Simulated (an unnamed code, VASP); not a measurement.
## In3GaAs4: VASP beside the unnamed code

```
CELL_PARAMETERS angstrom
5.99823 0.00000 0.00000
0.00000 5.99823 0.00000
0.00000 0.00000 5.99823
ATOMIC_POSITIONS crystal
Ga 0.00000 0.00000 0.00000
As 0.23960 0.23960 0.23960
As 0.76040 0.76040 0.23960
As 0.76040 0.23960 0.76040
As 0.23960 0.76040 0.76040
In 0.50000 0.50000 0.00000
In 0.50000 0.00000 0.50000
In 0.00000 0.50000 0.50000
```

Alike in both runs: task single point; functional PBE; k mesh 4 × 4 × 4; occupations fermi-dirac, width 0.02 eV; no spin polarisation.

|  | VASP | unnamed code |
| --- | --- | --- |
| version | VASP 6.6.1 | unnamed code |
| potentials or method | VASP PAW PBE potentials, release 64 (Ga_d, As, In_d) | plane waves, PAW |
| plane-wave cutoff (eV) | 520 | 420 |
| valence electrons in the cell | 72 | 112 |

```csv
,VASP,unnamed code,unnamed code less VASP
pressure (GPa),2.3,2.2,-0.09
rms of the force components (eV/Å),0.006,0.003,-0.0027
```

With one functional, cell and mesh, what is left measures potentials, basis and numerics. VASP's potentials hold 72 valence electrons a cell and the unnamed code's 112, so a difference there can come from the potentials and not from the codes.

Time and hardware:

|  | VASP | unnamed code |
| --- | --- | --- |
| wall time | not given | 12 s |
| run on | 1 core | 4 threads |
| processor | Intel Xeon 6975P-C (Granite Rapids) | Arm Neoverse V2 |
| launch command | `mpirun -np 1 vasp_std > vasp.out` | `dft run input.yaml --threads 4 --pin off --max-ram 6451MiB --backend cpu --events-out ev --progress --plain --runs-dir out` |

Each run was timed once on a shared host, so it is rough. A time includes anything else that the run computed. The unnamed code was a development build.
